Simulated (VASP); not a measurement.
Write the native input for VASP 6.6.1 that does the following.

| Property | Result |
| --- | --- |
| Task | single point |
| Functional | PBE |
| Potentials or basis | VASP PAW PBE potentials, release 64 (Pb_d, S) |
| Cutoff | 500 eV |
| k mesh | 10 × 10 × 10 |
| Occupations | gaussian, width 0.02 eV |
| Spin | no spin polarisation |
| Dipole correction | no |
| Further INCAR settings | ALGO = Normal; EDIFF = 1e-06; NBANDS = 17 |

The structure of PbS lies in POSCAR:

```
PbS
1.0
    0.0000000000      2.9712705572      2.9712705572
    2.9712705572      0.0000000000      2.9712705572
    2.9712705572      2.9712705572      0.0000000000
Pb S
1 1
Direct
    0.0000000000      0.0000000000      0.0000000000
    0.5000000000      0.5000000000      0.5000000000
```

One way to write it, as run:

INCAR

```
SYSTEM = PbS
ALGO = Normal
EDIFF = 1E-6
ENCUT = 500
GGA = PE
GGA_COMPAT = .FALSE.
ISIF = 2
ISMEAR = 0
LASPH = .TRUE.
LCHARG = .FALSE.
LREAL = .FALSE.
LWAVE = .FALSE.
NBANDS = 17
NELM = 120
PREC = Accurate
SIGMA = 0.02
```

KPOINTS

```
k-points
0
G
  10 10 10
  0 0 0
```

Potentials or basis: VASP PAW PBE potentials, release 64 (Pb_d, S).

Command:

```console
$ cat potpaw_PBE.64/Pb_d/POTCAR potpaw_PBE.64/S/POTCAR > POTCAR
$ mpirun -np 1 vasp_std > vasp.out
```

Results of the run:

```yaml
Pressure: 1.8 GPa
Band_gap_on_the_k_mesh: 0.38 eV
```

Caveat: spin-orbit coupling is left out, which moves the levels of the heavy elements.

Run time: 19 s on 1 thread of Intel Xeon 8481C, on a shared host, peak memory 0.19 GiB.
